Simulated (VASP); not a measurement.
Sm4TaI:

```
Sm Ta I
1.0
     4.74440    0.00000    0.00000
     0.00000    4.74440    0.00000
     0.00000    0.00000    6.71772
Sm Ta I
4 1 1
Direct
  0.50000 0.00000 0.74581
  0.00000 0.50000 0.25419
  0.50000 0.00000 0.25419
  0.00000 0.50000 0.74581
  0.00000 0.00000 0.00000
  0.50000 0.50000 0.50000
```

The cell was generated, and may not be a known phase.

```yaml
Program: VASP 6.6.1
Task: relaxation of cell and atoms
Functional: PBE
Potentials_or_basis: VASP PAW PBE potentials, release 64 (Sm_3, Ta_pv, I), 4f in core
Cutoff: 500 eV
k_mesh: 4 × 4 × 4
Occupations: gaussian, width 0.1 eV
Spin: no spin polarisation
```

At the start: pressure 20.3 GPa; volume 25.20 Å³/atom.

Q: How do energy, volume and symmetry change on relaxing?

A: Over 10 steps the energy falls by 489.0 meV/atom and the volume is 33.62 Å³/atom (+33.4 %); space group P4/mmm (No. 123, to 0.1 Å) before and after.

Step by step:
| step | energy change (eV) | largest force (eV/Å) | pressure (GPa) | volume (Å³) |
| --- | --- | --- | --- | --- |
| 1 | 0.0000 | 1.7668 | 20.33 | 151.21 |
| 2 | -2.0480 | 0.9869 | -5.33 | 232.52 |
| 3 | -2.5960 | 1.0309 | -0.55 | 199.45 |
| 4 | -2.7688 | 0.7238 | -0.09 | 198.03 |
| 5 | -2.8946 | 0.0226 | 1.14 | 195.39 |
| 6 | -2.8952 | 0.0810 | 1.03 | 195.58 |
| 7 | -2.9221 | 0.0467 | -0.27 | 202.57 |
| 8 | -2.9222 | 0.0474 | -0.22 | 202.27 |
| 9 | -2.9297 | 0.0273 | -0.12 | 202.07 |
| 10 | -2.9338 | 0.0100 | 0.06 | 201.71 |

Final structure:
```xyz
6
Lattice="5.1944 0.0000 0.0000 0.0000 5.1944 0.0000 0.0000 0.0000 7.4756" Properties=species:S:1:pos:R:3 pbc="T T T"
Sm    2.5972    0.0000    5.8114
Sm    0.0000    2.5972    1.6642
Sm    2.5972    0.0000    1.6642
Sm    0.0000    2.5972    5.8114
Ta    0.0000    0.0000    0.0000
I     2.5972    2.5972    3.7378
```

Caveat: the volume moved by over 15 % at a fixed basis, so the end points are rough; the run has no spin polarisation.

Time and hardware: the PBE cell relaxation behind this (6 atoms in its input) took 6 min of wall time on one MPI rank of Intel Xeon 6975P-C (Granite Rapids). The command was `mpirun -np 1 vasp_std > vasp.out`. The host was shared, so the time is rough.
